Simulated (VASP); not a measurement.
# AlAs (R3m) in VASP: further runs, part 2 of 2

VASP 6.6.1. The steps go on from the part before.

## 7. Relaxation of the atoms, PBE (strained cell)

File INCAR:

```
PREC = Accurate
ENCUT = 450
EDIFF = 1E-7
ISMEAR = 0
SIGMA = 0.02
LREAL = F
LASPH = T
NELM = 120
ALGO = Normal
ISIF = 2
LWAVE = F
LCHARG = F
GGA = PE
IBRION = 2
NSW = 60
EDIFFG = -0.002
GGA_COMPAT = F
NELMIN = 4
```

File KPOINTS:

```
Automatic mesh
0
Gamma
  9 9 9
```

File POSCAR:

```
AlAs
1.0
   -0.0228210478      2.8469765911      2.8469765911
    2.8469765911     -0.0228210478      2.8469765911
    2.8469765911      2.8469765911     -0.0228210478
Al As
1 1
Direct
   -0.0006115861     -0.0006115861     -0.0006115861
    0.2506115861      0.2506115861      0.2506115861
```

Potentials or basis: VASP PAW PBE potentials, release 64 (Al, As).

Started as:

```bash
$ cat potpaw_PBE.64/Al/POTCAR potpaw_PBE.64/As/POTCAR > POTCAR
$ mpirun -np 1 vasp_std > vasp.out
```

OUTCAR:

```text
PREC = Accurate
   ENCUT = 450
   EDIFF = 1E-7
   ISMEAR = 0
   LREAL = F
   LASPH = T
   NELM = 120
   ISIF = 2
   GGA = PE
   IBRION = 2
   NSW = 60
   EDIFFG = -0.002
   NELMIN = 4

 ion  position               nearest neighbor table
   1  0.999  0.999  0.999-   2 2.47   2 2.48   2 2.48   2 2.48
   2  0.251  0.251  0.251-   1 2.47   1 2.48   1 2.48   1 2.48

  LATTYP: Found a trigonal (rhomboedric) cell.
 ALAT       =     4.0262975822
 COS(alpha) =     0.4919683056

  Lattice vectors:

 A1 = (  -0.0228210478,   2.8469765911,   2.8469765911)
 A2 = (   2.8469765911,  -0.0228210478,   2.8469765911)
 A3 = (   2.8469765911,   2.8469765911,  -0.0228210478)

Analysis of symmetry for initial positions (statically):
=====================================================================
 Subroutine PRICEL returns:
 Original cell was already a primitive cell.

 Routine SETGRP: Setting up the symmetry group for a
 trigonal (rhombohedral) supercell.

 Subroutine GETGRP returns: Found  6 space group operations
 (whereof  6 operations were pure point group operations)
 out of a pool of 12 trial point group operations.
[... 215 lines left out ...]
 Fermi energy:         3.8232828640

 k-point     1 :       0.0000    0.0000    0.0000
  band No.  band energies     occupation
      1      -8.0604      2.00000
      2       3.6107      2.00000
      3       3.6107      2.00000
      4       3.7052      2.00000
      5       5.4650      0.00000
      6       7.8363      0.00000
      7       7.8363      0.00000
      8       7.9731      0.00000
[... 243 lines left out ...]
 k-point    24 :       0.4444    0.4444   -0.0000
  band No.  band energies     occupation
      1      -6.2751      2.00000
      2      -1.5472      2.00000
      3       1.5307      2.00000
      4       1.6212      2.00000
      5       5.1861      0.00000
      6       6.0135      0.00000
      7      13.3190      0.00000
      8      13.3472      0.00000

 [... further k-points ...]

------------------------ aborting loop because EDIFF is reached ----------------------------------------

  FORCE on cell =-STRESS in cart. coord.  units (eV):
  Direction    XX          YY          ZZ          XY          YZ          ZX
  --------------------------------------------------------------------------------------
  -------------------------------------------------------------------------------------
  Total        0.1664108      0.1664108      0.1664108      0.1190482      0.1190482      0.1190482
  in kB        5.7084712      5.7084712      5.7084712      4.0837672      4.0837672      4.0837672
  external PRESSURE =       5.7084712 kB  Pullay stress =       0.0000000 kB

 VOLUME and BASIS-vectors are now :
 -----------------------------------------------------------------------------
  energy-cutoff  :      450.00
  volume of cell :       46.71
      direct lattice vectors                 reciprocal lattice vectors
    -0.022821048  2.846976591  2.846976591    -0.173527205  0.174929420  0.174929420
     2.846976591 -0.022821048  2.846976591     0.174929420 -0.173527205  0.174929420
     2.846976591  2.846976591 -0.022821048     0.174929420  0.174929420 -0.173527205

 POSITION                                       TOTAL-FORCE (eV/Angst)
 -----------------------------------------------------------------------------------
      5.66776      5.66776      5.66776         0.000273      0.000273      0.000273
      1.42115      1.42115      1.42115        -0.000273     -0.000273     -0.000273
 -----------------------------------------------------------------------------------
    total drift:                               -0.000019     -0.000019     -0.000019

  FREE ENERGIE OF THE ION-ELECTRON SYSTEM (eV)
  ---------------------------------------------------
  free  energy   TOTEN  =        -9.3867617205 eV

  energy  without entropy=       -9.3867617205  energy(sigma->0) =       -9.38676172

 reached required accuracy - stopping structural energy minimisation
```

CONTCAR:

```text
AlAs
   1.00000000000000
    -0.0228210478000000    2.8469765910999998    2.8469765910999998
     2.8469765910999998   -0.0228210478000000    2.8469765910999998
     2.8469765910999998    2.8469765910999998   -0.0228210478000000
  Al              As
     1     1
Direct
     0.9994058007488164    0.9994058007488164    0.9994058007488164
     0.2505941992511836    0.2505941992511836    0.2505941992511836

  0.00000000E+00  0.00000000E+00  0.00000000E+00
  0.00000000E+00  0.00000000E+00  0.00000000E+00
```

Wall time 14 s (1 thread of Intel Xeon 6975P-C (Granite Rapids), shared host); peak memory 0.17 GiB.

What came out:

* Free energy: -9.3868 eV
* Energy gained by relaxing: 0.0 meV/atom
* Ionic steps: 2
* Pressure after relaxing: 0.6 GPa
* Band gap on the k mesh: 1.48 eV (least direct gap 1.76 eV)

Final structure:
```yaml
crystal:
  lattice:
    - [-0.02282, 2.84698, 2.84698]
    - [2.84698, -0.02282, 2.84698]
    - [2.84698, 2.84698, -0.02282]
  atoms:
    - { symbol: Al, position: [0.99941, 0.99941, 0.99941] }
    - { symbol: As, position: [0.25059, 0.25059, 0.25059] }
```

Caveat: the cell differs from its parent crystal (strained cell). A k mesh can miss the band edges.

## 8. The runs side by side

| task | cell | cutoff (eV) | smearing | gap on the mesh (eV) | pressure (GPa) |
| --- | --- | --- | --- | --- | --- |
| single point | a = 4.027 Å, angles 60.6°, 2 atoms, atomic positions A | 500 | gaussian 0.02 eV | 1.48 | 0.5 |
| single point | a = 4.026 Å, angles 60.5°, 2 atoms, atomic positions A | 500 | gaussian 0.02 eV | 1.48 | 0.6 |
| single point | a = 4.026 Å, angles 60.5°, 2 atoms, atomic positions A | 500 | gaussian 0.01 eV | 1.48 | 0.6 |
| relaxation of the atoms | atoms relaxed from a = 4.027 Å, angles 60.6°, 2 atoms, atomic positions B | 450 | gaussian 0.02 eV | 1.48 | 0.5 |
| relaxation of the atoms | atoms relaxed from a = 4.026 Å, angles 60.5°, 2 atoms, atomic positions A | 450 | gaussian 0.02 eV | 1.48 | 0.6 |

Alike in all rows: level PBE; potentials or basis VASP PAW PBE potentials, release 64 (Al, As); no spin polarisation; k mesh 9 × 9 × 9.

Absolute energies hang on the potentials; compare differences alone.
